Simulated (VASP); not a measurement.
Runs of VASP 6.6.1 on Ba. The structure is that of space group Pm-3m (No. 221), or close to it. The cells are those of the table. 

| task | level | potentials or basis | cell | cutoff (eV) | gap on the mesh (eV) | pressure (GPa) | relaxed volume (Å³/atom) |
| --- | --- | --- | --- | --- | --- | --- | --- |
| single point | LDA | VASP PAW LDA potentials, release 64 (Ba_sv) | a = 3.679 Å, 1 atom | 520 | none | 0.2 | - |
| relaxation of cell and atoms | LDA | VASP PAW LDA potentials, release 64 (Ba_sv) | relaxed from a = 3.918 Å, 1 atom | 600 | none | 0.0 | 51.91 |
| relaxation of cell and atoms | BLYP+D3(BJ) | VASP PAW PBE potentials, release 64 (Ba_sv) | relaxed from a = 3.918 Å, 1 atom | 600 | (a) | 0.0 | 57.05 |
| relaxation of cell and atoms | PBEsol+D3(BJ) | VASP PAW PBE potentials, release 64 (Ba_sv) | relaxed from a = 3.918 Å, 1 atom | 600 | none | 0.0 | 50.51 |
| single point | BLYP+D3(BJ) | VASP PAW PBE potentials, release 64 (Ba_sv) | a = 3.820 Å, 1 atom | 520 | - | 0.2 | - |

Alike in all rows: no spin polarisation; k mesh 7 × 7 × 7; smearing fermi-dirac 0.05 eV.

Task: Fill in the values left out.

Result: (a) 0.09.

Caveats: spin-orbit coupling is left out, which moves the levels of the heavy elements; the PAW data sets were made with another functional, which shifts forces and pressure a little (some runs); pairwise dispersion overbinds metals, which lowers pressure and volume (some runs); the volume moved by over 15 % at a fixed basis, so the end points are rough (some runs).

A k mesh can miss the band edges, and the runs leave out spin-orbit coupling on Ba.

A gap of «none» marks levels without a gap at the run's occupations.

Wall-clock times: LDA single point, 5.6 s; BLYP+D3(BJ) single point, 13 s; LDA cell relaxation, 20 s; PBEsol+D3(BJ) cell relaxation, 41 s; BLYP+D3(BJ) cell relaxation, 60 s. They ran on one MPI rank of Intel Xeon Platinum 8259CL (Skylake/Cascade Lake). Launch command: `mpirun -np 1 vasp_std > vasp.out`. This isn't a like-for-like benchmark. The hosts were shared, so the times are rough.
